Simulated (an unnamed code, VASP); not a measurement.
# One calculation of Hf4Si, two programs

The input INCAR:

```
SYSTEM = Hf4Si
PREC     = Accurate       ! precision mode
ENCUT    = 500            ! plane-wave cutoff, eV
EDIFF    = 1E-6           ! SCF threshold, eV
ISMEAR   = 0              ! smearing method
SIGMA    = 0.1            ! smearing width, eV
LREAL    = .FALSE.        ! projectors in reciprocal space
LASPH    = .TRUE.         ! aspherical terms in the spheres
NELM     = 120            ! most SCF steps
ALGO     = Normal         ! electronic algorithm
ISIF     = 2              ! what is computed and relaxed
LWAVE    = .FALSE.        ! write WAVECAR
LCHARG   = .FALSE.        ! write CHGCAR
GGA      = PE             ! functional
NBANDS   = 30             ! bands
GGA_COMPAT= .FALSE.
```

The input KPOINTS:

```
Automatic mesh
0
G
  6 6 2
  0 0 0
```

Contents of POSCAR:

```
Hf4Si
1.0
    3.2022775505      0.0000000000      0.0000000000
   -1.6011387752      2.7732537087      0.0000000000
    0.0000000000      0.0000000000     11.8641380125
Hf Si
4 1
Direct
    0.6666666667      0.3333333333      0.8203326194
    0.3333333333      0.6666666667      0.1796673806
    0.6666666667      0.3333333333      0.3885936844
    0.3333333333      0.6666666667      0.6114063156
    0.0000000000      0.0000000000      0.0000000000
```

Input for the unnamed code:

```yaml
crystal:
  lattice:
    - [3.2022775505, 0.0, 0.0]
    - [-1.6011387752, 2.7732537087, 0.0]
    - [0.0, 0.0, 11.8641380125]
  atoms:
    - { symbol: Hf, position: [0.6666666667, 0.3333333333, 0.8203326194] }
    - { symbol: Hf, position: [0.3333333333, 0.6666666667, 0.1796673806] }
    - { symbol: Hf, position: [0.6666666667, 0.3333333333, 0.3885936844] }
    - { symbol: Hf, position: [0.3333333333, 0.6666666667, 0.6114063156] }
    - { symbol: Si, position: [0.0, 0.0, 0.0] }
basis:
  ecutwfc: 420
kpoints:
  mp_grid: { grid: [6, 6, 2] }
hamiltonian:
  xc: pbe
scf:
  occupations: { method: gaussian, width: 0.1 }
  lower_state_search: "off"
output:
  forces: true
  stress: true
  eigenvalues: true
```

Alike in both runs: task single point; functional PBE; k mesh 6 × 6 × 2; occupations gaussian, width 0.1 eV; no spin polarisation.

|  | VASP | unnamed code |
| --- | --- | --- |
| version | VASP 6.6.1 | unnamed code |
| potentials or method | VASP PAW PBE potentials, release 64 (Hf_pv, Si) | scalar-relativistic, plane waves, PAW |
| plane-wave cutoff (eV) | 500 | 420 |
| valence electrons in the cell | 44 | 108 |

|  | VASP | unnamed code | unnamed code less VASP |
| --- | --- | --- | --- |
| gap on the k mesh at the Fermi level (eV) | none | none | - |
| pressure (GPa) | -0.3 | 0.1 | +0.40 |
| traceless stress, the component that is largest in VASP (GPa) | 0.38 | 0.41 | +0.033 |
| rms of the force components (eV/Å) | 0.039 | 0.032 | -0.0068 |

Atom by atom the forces differ by 0.007 eV/Å (rms over components). A gap of «none» marks a metal or a gap that the smearing closes. VASP's potentials hold 44 valence electrons a cell and the unnamed code's 108, so a difference there can come from the potentials and not from the codes.

The k mesh is coarse, so the values compare programs but aren't converged. Neither program's run includes spin-orbit coupling.

Run times:

|  | unnamed code | VASP |
| --- | --- | --- |
| wall time | 1.5 s | not given |
| run on | 1 thread | 1 core |
| processor | AMD EPYC 9R45 (Zen 5) | Intel Xeon 8481C |
| launch command | `dft run input.yaml --threads 1 --pin off --max-ram 2560MiB --backend cpu --events-out ev --progress --plain --runs-dir out` | `mpirun -np 1 vasp_std > vasp.out` |

Each run was timed once on a shared host, so it is rough. A time includes anything else that the run computed. The unnamed code was a development build. These times show the scale of the cost.
